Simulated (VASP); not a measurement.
# Si2C (P-3m1) in VASP: single point with PBEsol

Aim: the single point of Si2C with PBEsol.

Everything below comes from runs of VASP 6.6.1. Logs are shortened: lines on timing, memory, paths and dates and some standing lists are left out, and cuts for length are marked.

### 1 The cell of the first run

It takes space group P-3m1 (No. 164, trigonal). Conventional cell: a = 3.211 Å, b = 3.211 Å, c = 8.845 Å, α = 90.00°, β = 90.00°, γ = 120.00°. C (site symmetry 3m) has 1 C at 1.63 Å and 3 Si at 1.96 Å within 2.2 Å. Within 3.0 Å of Si (site symmetry 3m) lie 4 Si at 2.24 to 2.34 Å. Within 2.6 Å of Si (site symmetry 3m) lie 3 C at 1.96 Å and 1 Si at 2.34 Å.

### 2 Single point, PBEsol, collinear spin, zero start

INCAR reads:

```
SYSTEM = Si2C
ALGO = Normal
EDIFF = 1E-6
ENCUT = 600
GGA = PS
GGA_COMPAT = .FALSE.
ISIF = 2
ISMEAR = -1
ISPIN = 2
LASPH = .TRUE.
LCHARG = .FALSE.
LORBIT = 11
LREAL = .FALSE.
LWAVE = .FALSE.
MAGMOM = 0 0 0 0 0 0
NBANDS = 25
NELM = 200
PREC = Accurate
SIGMA = 0.02
```

KPOINTS reads:

```
k-points
0
G
  6 6 2
  0 0 0
```

POSCAR reads:

```
Si2C
1.0
    3.2107992482      0.0000000000      0.0000000000
   -1.6053996241      2.7806337154      0.0000000000
    0.0000000000      0.0000000000      8.8447487905
C Si
2 4
Direct
    0.0000000000      0.0000000000      0.9076288133
    0.0000000000      0.0000000000      0.0923711867
    0.6666666667      0.3333333333      0.5710225381
    0.3333333333      0.6666666667      0.1646860694
    0.6666666667      0.3333333333      0.8353139306
    0.3333333333      0.6666666667      0.4289774619
```

Potentials or basis: VASP PAW PBE potentials, release 64 (C, Si).

On the command line:

```console
> cat potpaw_PBE.64/C/POTCAR potpaw_PBE.64/Si/POTCAR > POTCAR
> mpirun -np 1 vasp_std > vasp.out
```

OUTCAR:

```text
SYSTEM = Si2C
   EDIFF = 1E-6
   ENCUT = 600
   GGA = PS
   ISIF = 2
   ISMEAR = -1
   ISPIN = 2
   LASPH = .TRUE.
   LORBIT = 11
   LREAL = .FALSE.
   NELM = 200
   PREC = Accurate

 ion  position               nearest neighbor table
   1  0.000  0.000  0.908-   2 1.63   5 1.96   5 1.96   5 1.96
   2  0.000  0.000  0.092-   1 1.63   4 1.96   4 1.96   4 1.96
   3  0.667  0.333  0.571-   6 2.24   6 2.24   6 2.24   5 2.34
   4  0.333  0.667  0.165-   2 1.96   2 1.96   2 1.96   6 2.34
   5  0.667  0.333  0.835-   1 1.96   1 1.96   1 1.96   3 2.34
   6  0.333  0.667  0.429-   3 2.24   3 2.24   3 2.24   4 2.34

  LATTYP: Found a hexagonal cell.
 ALAT       =     3.2107992482
 C/A-ratio  =     2.7546875736

  Lattice vectors:

 A1 = (   3.2107992482,   0.0000000000,   0.0000000000)
 A2 = (  -1.6053996241,   2.7806337154,   0.0000000000)
 A3 = (   0.0000000000,   0.0000000000,   8.8447487905)

Analysis of symmetry for initial positions (statically):
=====================================================================
 Subroutine PRICEL returns:
 Original cell was already a primitive cell.

 Routine SETGRP: Setting up the symmetry group for a
 hexagonal supercell.

 Subroutine GETGRP returns: Found 12 space group operations
 (whereof 12 operations were pure point group operations)
 out of a pool of 24 trial point group operations.

The static configuration has the point symmetry D_3d.

Analysis of symmetry for dynamics (positions and initial velocities):
=====================================================================
 Subroutine PRICEL returns:
 Original cell was already a primitive cell.

 Routine SETGRP: Setting up the symmetry group for a
 hexagonal supercell.

 Subroutine GETGRP returns: Found 12 space group operations
 (whereof 12 operations were pure point group operations)
 out of a pool of 24 trial point group operations.

The dynamic configuration has the point symmetry D_3d.

Analysis of structural, dynamic, and magnetic symmetry:
=====================================================================
 Subroutine PRICEL returns:
 Original cell was already a primitive cell.

 Routine SETGRP: Setting up the symmetry group for a
 hexagonal supercell.

 Subroutine GETGRP returns: Found 12 space group operations
 (whereof 12 operations were pure point group operations)
 out of a pool of 24 trial point group operations.

The overall configuration has the point symmetry D_3d.

 Subroutine INISYM returns: Found 12 space group operations
 (whereof 12 operations are pure point group operations),
 and found     1 'primitive' translations

----------------------------------------------------------------------------------------

                                     Primitive cell

  volume of cell :      78.9664

  direct lattice vectors                    reciprocal lattice vectors
     3.210799248  0.000000000  0.000000000     0.311448933  0.179815125  0.000000000
    -1.605399624  2.780633715  0.000000000     0.000000000  0.359630251  0.000000000
     0.000000000  0.000000000  8.844748791     0.000000000  0.000000000  0.113061436

  length of vectors
     3.210799248  3.210799248  8.844748791     0.359630251  0.359630251  0.113061436

  position of ions in fractional coordinates (direct lattice)
     0.000000000  0.000000000  0.907628813
     0.000000000  0.000000000  0.092371187
     0.666666667  0.333333333  0.571022538
     0.333333333  0.666666667  0.164686069
     0.666666667  0.333333333  0.835313931
     0.333333333  0.666666667  0.428977462

  ion indices of the primitive-cell ions
   primitive index   ion index
                 1           1
                 2           2
                 3           3
                 4           4
                 5           5
                 6           6

----------------------------------------------------------------------------------------

 KPOINTS: k-points
[... 32 lines left out ...]
  0.000000  0.000000  0.500000      1.000000
  0.166667 -0.000000  0.500000      6.000000
  0.333333  0.000000  0.500000      6.000000
  0.500000  0.000000  0.500000      3.000000
  0.166667  0.166667  0.500000      6.000000
  0.333333  0.166667  0.500000     12.000000
  0.333333  0.333333  0.500000      2.000000
   k-points           NKPTS =     14   k-points in BZ     NKDIM =     14   number of bands    NBANDS=     25
   number of dos      NEDOS =    301   number of ions     NIONS =      6
   total plane-waves  NPLWV =  56448
   dimension x,y,z NGX =    28 NGY =   28 NGZ =   72
   dimension x,y,z NGXF=    56 NGYF=   56 NGZF=  144
   ions per type =               2   4
   NGX,Y,Z   is equivalent  to a cutoff of  14.50, 14.50, 13.53 a.u.
   NGXF,Y,Z  is equivalent  to a cutoff of  29.00, 29.00, 27.07 a.u.
 SYSTEM =  Si2C
   PREC   = accura    normal or accurate (medium, high low for compatibility)
   ISTART =      0    job   : 0-new  1-cont  2-samecut
   ICHARG =      2    charge: 1-file 2-atom 10-const
   ISPIN  =      2    spin polarized calculation?
   LNONCOLLINEAR =      F non collinear calculations
   LSORBIT =      F    spin-orbit coupling
   LASPH  =      T    aspherical Exc in radial PAW
   ENCUT  =  600.0 eV  44.10 Ry    6.64 a.u.   6.41  6.41 17.67*2*pi/ulx,y,z
   NELM   =    200;   NELMIN=  2; NELMDL= -5     # of ELM steps
   EDIFF  = 0.1E-05   stopping-criterion for ELM
   LREAL  =      F    real-space projection
   EDIFFG = 0.1E-04   stopping-criterion for IOM
   NSW    =      0    number of steps for IOM
   IBRION =     -1    ionic relax: 0-MD 1-quasi-New 2-CG
   NFREE  =      0    steps in history (QN), initial steepest desc. (CG)
   ISIF   =      2    stress and relaxation
   ISYM   =      2    0-nonsym 1-usesym 2-fastsym
   POTIM  = 0.5000    time-step for ionic-motion
   TEBEG  =    0.0;   TEEND  =   0.0 temperature during run
   PSTRESS=    0.0 pullay stress
   NELECT =      24.0000    total number of electrons
   NUPDOWN=      -1.0000    fix difference up-down
   EMIN   =  10.00;   EMAX   =-10.00  energy-range for DOS
   EFERMI =   0.00;   METHOD = LEGACY
   ISMEAR =    -1;   SIGMA  =   0.02  broadening in eV -4-tet -1-fermi 0-gaus
   EFERMI_NEDOS =   21; number of points for ismear=-14 and -15
   IALGO  =     38    algorithm
   IMIX   =      4    mixing-type and parameters
     AMIX     =   0.40;   BMIX     =  1.00
     AMIX_MAG =   1.60;   BMIX_MAG =  1.00
  volume/ion in A,a.u.               =      13.16        88.82
  Fermi-wavevector in a.u.,A,eV,Ry     =   1.100689  2.080000 16.483665  1.211515
  Thomas-Fermi vector in A             =   2.237104
   LORBIT       =     11    0 simple, 1 ext, 2 COOP (PROOUT), +10 PAW based schemes
   GGA     = PS    functional components
   LHFCALC =     F    Hartree Fock is set to
   AEXX    =    0.0000 exact exchange contribution
   IVDW    =     0    specifies the selected vdW correction
   LEPSILON=     F    determine dielectric tensor
   LRPA    =     F    only Hartree local field effects (RPA)
 spin polarized calculation
  energy-cutoff  :      600.00
  volume of cell :       78.97
 maximum number of plane-waves:      2661
 NGX is ok and might be reduce to    28

 number of electron      24.0000000 magnetization      -0.0000021

 number of electron      24.0000000 magnetization       0.0000015

 Free energy of the ion-electron system (eV)
  ---------------------------------------------------
  ext. energy  EPLUGINS =         0.00000000
  ---------------------------------------------------
  free energy    TOTEN  =       -40.47026059 eV

  energy without entropy =      -40.46838755  energy(sigma->0) =      -40.46932407

 E-fermi :   8.6164     XC(G=0): -10.8178

 val. band max:        8.5043854957   @ k =   0.3333   0.1667   0.0000
 cond. band min:       8.6461671875   @ k =   0.3333   0.3333   0.0000
 fundamental gap:      0.1417816918
 Fermi energy:         8.6163551493

 spin component 1

 k-point     1 :       0.0000    0.0000    0.0000
  band No.  band energies     occupation
      1      -8.1556      1.00000
      2      -5.0790      1.00000
      3      -4.6917      1.00000
      4       0.1332      1.00000
      5       0.8964      1.00000
      6       4.8639      1.00000
[... 367 lines left out ...]
     23      17.6716      0.00000
     24      17.6716      0.00000
 Fermi energy:         8.6163551493

 spin component 2

 k-point     1 :       0.0000    0.0000    0.0000
  band No.  band energies     occupation
      1      -8.1556      1.00000
      2      -5.0790      1.00000
      3      -4.6917      1.00000
      4       0.1332      1.00000
      5       0.8964      1.00000
      6       4.8639      1.00000
[... 367 lines left out ...]
     23      17.6716      0.00000
     24      17.6716      0.00000
 [bands above 24 left out]

------------------------ aborting loop because EDIFF is reached ----------------------------------------

  FORCE on cell =-STRESS in cart. coord.  units (eV):
  Direction    XX          YY          ZZ          XY          YZ          ZX
  --------------------------------------------------------------------------------------
  -------------------------------------------------------------------------------------
  Total       -0.7960767     -0.7960767      0.1290201     -0.0000000      0.0000000      0.0000000
  in kB      -16.1518792    -16.1518792      2.6177348     -0.0000000      0.0000000      0.0000000
  external PRESSURE =      -9.8953412 kB  Pullay stress =       0.0000000 kB

 VOLUME and BASIS-vectors are now :
 -----------------------------------------------------------------------------
  energy-cutoff  :      600.00
  volume of cell :       78.97
      direct lattice vectors                 reciprocal lattice vectors
     3.210799248  0.000000000  0.000000000     0.311448933  0.179815125  0.000000000
    -1.605399624  2.780633715  0.000000000     0.000000000  0.359630251  0.000000000
     0.000000000  0.000000000  8.844748791     0.000000000  0.000000000  0.113061436

 POSITION                                       TOTAL-FORCE (eV/Angst)
 -----------------------------------------------------------------------------------
      0.00000      0.00000      8.02775         0.000000      0.000000      0.298866
      0.00000      0.00000      0.81700         0.000000     -0.000000     -0.298866
      1.60540      0.92688      5.05055         0.000000      0.000000      0.622744
     -0.00000      1.85376      1.45661        -0.000000      0.000000     -0.001517
      1.60540      0.92688      7.38814        -0.000000     -0.000000      0.001517
     -0.00000      1.85376      3.79420        -0.000000     -0.000000     -0.622744
 -----------------------------------------------------------------------------------
    total drift:                               -0.000000      0.000000     -0.000000

  FREE ENERGIE OF THE ION-ELECTRON SYSTEM (eV)
  ---------------------------------------------------
  free  energy   TOTEN  =       -40.4702605944 eV

  energy  without entropy=      -40.4683875547  energy(sigma->0) =      -40.46932407

 total charge

# of ion       s       p       d       tot
------------------------------------------
    1        0.822   1.569   0.000   2.391
    2        0.822   1.569   0.000   2.391
    3        0.771   0.989   0.000   1.760
    4        0.723   0.907   0.000   1.630
    5        0.723   0.907   0.000   1.630
    6        0.771   0.989   0.000   1.760
--------------------------------------------------
tot          4.632   6.930   0.000  11.563

 magnetization (x)

# of ion       s       p       d       tot
------------------------------------------
    1        0.000   0.000   0.000   0.000
    2        0.000   0.000   0.000   0.000
    3       -0.000  -0.000   0.000  -0.000
    4        0.000  -0.000   0.000  -0.000
    5        0.000  -0.000   0.000  -0.000
    6       -0.000  -0.000   0.000  -0.000
--------------------------------------------------
tot          0.000   0.000   0.000   0.000
```

It took 52 s on 1 thread of Intel Xeon (Emerald Rapids), shared host; peak memory 0.28 GiB.

What came out:

```
Free energy                                           : -40.4703 eV
Pressure                                              : -1.0 GPa
Largest force                                         : 0.623 eV/Å
Band gap on the k mesh                                : zero (filled and empty bands overlap)
Net moment                                            : 0.00 μB per cell
Valence electrons inside the program's atomic spheres : C 2.39; Si 1.76, 1.63 (each value once)
```

Forces on the atoms (eV/Å):
```
C    0.000  0.000  0.299
C    0.000  0.000 -0.299
Si   0.000  0.000  0.623
Si   0.000  0.000 -0.002
Si   0.000  0.000  0.002
Si   0.000  0.000 -0.623
```

Levels at points of the mesh, in eV from the Fermi level:
Spin up:
| k point | band 9 | band 10 | band 11 | band 12 | band 13 | band 14 | band 15 | band 16 |
| --- | --- | --- | --- | --- | --- | --- | --- | --- |
| (0.00, 0.00, 0.00) | -1.17 | -1.17 | 0.88 | 1.31 | 1.70 | 1.70 | 3.90 | 4.27 |
| (0.50, 0.00, 0.00) | -4.22 | -3.96 | -2.73 | -1.01 | -0.98 | 0.42 | 2.33 | 2.55 |
| (0.00, 0.00, 0.50) | -1.17 | -1.17 | 1.30 | 1.68 | 1.68 | 2.27 | 3.88 | 4.07 |
| (0.50, 0.00, 0.50) | -5.29 | -2.79 | -2.79 | -0.90 | 0.15 | 0.73 | 0.89 | 2.03 |
Spin down:
```
           k point  band 8  band 9  band 10  band 11  band 12  band 13  band 14  band 15  band 16  band 17
(0.00, 0.00, 0.00)   -2.39   -1.17    -1.17     0.88     1.31     1.70     1.70     3.90     4.27     4.27
(0.50, 0.00, 0.00)   -5.30   -4.22    -3.96    -2.73    -1.01    -0.98     0.42     2.33     2.55     3.03
(0.00, 0.00, 0.50)   -3.75   -1.17    -1.17     1.30     1.68     1.68     2.27     3.88     4.07     4.07
(0.50, 0.00, 0.50)   -5.32   -5.29    -2.79    -2.79    -0.90     0.15     0.73     0.89     2.03     2.74
```

Caveat: the k points lie up to 0.38 Å⁻¹ apart, too coarse for converged energies and pressures of a metal; the PAW data sets were made with another functional, which shifts forces and pressure a little.

The gap in the log of VASP goes by the Fermi energy; the results here count the filled bands.